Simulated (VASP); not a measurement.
A run of VASP 6.6.1:

The input INCAR:

```
SYSTEM = SrHgI3
PREC = Accurate
ENCUT = 500
EDIFF = 1E-6
ISMEAR = 0
SIGMA = 0.1
LREAL = .False.
LASPH = .True.
NELM = 120
ALGO = Normal
ISIF = 2
LWAVE = .False.
LCHARG = .False.
GGA = PE
NBANDS = 54
GGA_COMPAT = .False.
```

The input KPOINTS:

```
regular mesh
0
Gamma
  2 2 4
  0 0 0
```

POSCAR

```
SrHgI3
1.0
    8.1113561100      0.0000000000      0.0000000000
    0.0000000000      8.1113561100      0.0000000000
    0.0000000000      0.0000000000      5.7355949100
Sr Hg I
2 2 6
Direct
    0.0000000000      0.5000000000      0.5000000000
    0.5000000000      0.0000000000      0.5000000000
    0.5000000000      0.5000000000      0.0000000000
    0.0000000000      0.0000000000      0.0000000000
    0.7783883900      0.2783883900      0.0000000000
    0.7216116100      0.7783883900      0.0000000000
    0.5000000000      0.5000000000      0.5000000000
    0.2216116100      0.7216116100      0.0000000000
    0.2783883900      0.2216116100      0.0000000000
    0.0000000000      0.0000000000      0.5000000000
```

Potentials or basis: VASP PAW PBE potentials, release 64 (Sr_sv, Hg, I).

The run is started by

```console
$ cat potpaw_PBE.64/Sr_sv/POTCAR potpaw_PBE.64/Hg/POTCAR potpaw_PBE.64/I/POTCAR > POTCAR
$ mpirun -np 1 vasp_std > vasp.out
```

Hardware: 1 thread of Intel(R) Xeon(R) Processor (Emerald Rapids), on a shared host.

Problem. Estimate the wall time of this run.

Solution. It took 2.7 min on 1 thread of Intel(R) Xeon(R) Processor (Emerald Rapids) (shared host), peak memory 0.48 GiB. Counts: scf iterations 14, k points 9.
